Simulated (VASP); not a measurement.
Wanted: the native input for a VASP 6.6.1 run.

```yaml
Task: single point
Functional: PBEsol
Potentials_or_basis: VASP PAW PBE potentials, release 64 (Mn_pv, S)
Cutoff: 520 eV
k_mesh: 14 × 14 × 14
Occupations: gaussian, width 0.1 eV
Spin: collinear spin, ferromagnetic start
Starting_moments: "[4.57, 0.15] μB"
Dipole_correction: no
Further_INCAR_settings: ALGO = Normal; EDIFF = 1e-06; NBANDS = 20
```

The structure of MnS lies in POSCAR:

```
MnS
1.0
    0.0000000000      2.4687616166      2.4687616166
    2.4687616166      0.0000000000      2.4687616166
    2.4687616166      2.4687616166      0.0000000000
Mn S
1 1
Direct
    0.0000000000      0.0000000000      0.0000000000
    0.5000000000      0.5000000000      0.5000000000
```

These files were run (other wordings do the same):

INCAR

```
SYSTEM = MnS
PREC     = Accurate       ! precision mode
ENCUT    = 520            ! plane-wave cutoff, eV
EDIFF    = 1E-6           ! SCF threshold, eV
ISMEAR   = 0              ! smearing method
SIGMA    = 0.1            ! smearing width, eV
LREAL    = .FALSE.        ! projectors in reciprocal space
LASPH    = .TRUE.         ! aspherical terms in the spheres
NELM     = 150            ! most SCF steps
ALGO     = Normal         ! electronic algorithm
ISIF     = 2              ! what is computed and relaxed
LWAVE    = .FALSE.        ! write WAVECAR
LCHARG   = .TRUE.         ! write CHGCAR
ISPIN    = 2              ! spin polarisation
MAGMOM   = 4.57 0.15      ! initial moments
LORBIT   = 11             ! projections on sites
LMAXMIX  = 4              ! l up to which the mixer works
GGA      = PS             ! functional
LELF     = .TRUE.         ! ELF
LVHAR    = .TRUE.       
NBANDS   = 20             ! bands
```

KPOINTS

```
Automatic mesh
0
G
  14 14 14
  0 0 0
```

Potentials or basis: VASP PAW PBE potentials, release 64 (Mn_pv, S).

The run is started by

```console
$ cat potpaw_PBE.64/Mn_pv/POTCAR potpaw_PBE.64/S/POTCAR > POTCAR
$ mpirun -np 1 vasp_std > vasp.out
```

It gave:

```yaml
Pressure: 0.3 GPa
Net_moment: 4.11 μB per cell
Site_moments: Mn +3.79; S +0.06 μB
Valence_electrons_inside_the_program's_atomic_spheres: Mn 11.50; S 3.72
```

Caveat: the PAW data sets were made with another functional, which shifts forces and pressure a little; a cell with one magnetic atom can't hold antiferromagnetic order, which such compounds often take.

Wall time 81 s on 1 thread of Intel(R) Xeon(R) 6975P-C (Granite Rapids), on a shared host, peak memory 0.24 GiB.
